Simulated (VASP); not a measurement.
Input of a VASP 6.6.1 run:

File INCAR:

```
SYSTEM = ZnS
PREC = Accurate
ENCUT = 500
EDIFF = 1E-8
ISMEAR = 0
SIGMA = 0.01
LREAL = .FALSE.
LASPH = .TRUE.
NELM = 120
ALGO = Normal
ISIF = 3
LWAVE = .FALSE.
LCHARG = .FALSE.
GGA = PE
IBRION = 6
NFREE = 2
POTIM = 0.015
NSW = 1
GGA_COMPAT = .FALSE.
```

KPOINTS

```
regular mesh
0
G
  10 10 10
  0 0 0
```

Contents of POSCAR:

```
ZnS
1.0
    0.0000000000      2.7217981017      2.7217981017
    2.7217981017      0.0000000000      2.7217981017
    2.7217981017      2.7217981017      0.0000000000
Zn S
1 1
Direct
    0.2500000000      0.2500000000      0.2500000000
    0.0000000000      0.0000000000      0.0000000000
```

Potentials or basis: VASP PAW PBE potentials, release 64 (Zn, S).

Command:

```sh
$ cat potpaw_PBE.64/Zn/POTCAR potpaw_PBE.64/S/POTCAR > POTCAR
$ mpirun -np 1 vasp_std > vasp.out
```

Task: Estimate the elastic constants C11, C12, C44.

Result: 97, 56, 46 GPa.

Task: Predict the Voigt bulk modulus.

Result: 70 GPa.

Task: Predict the highest phonon frequency at Γ, LO-TO splitting left out.

Result: 261 cm⁻¹.

Elastic tensor in Voigt notation (GPa, in the Cartesian axes of the cell as first typed):
```
97 56 56  0  0  0
56 97 56  0  0  0
56 56 97  0  0  0
 0  0  0 46  0  0
 0  0  0  0 46  0
 0  0  0  0  0 46
```

Timing: the PBE elastic-constant run behind this (2 atoms in its input) took 27 min of wall time on one MPI rank of Intel Xeon 8259CL. The host was shared, so the time is rough.
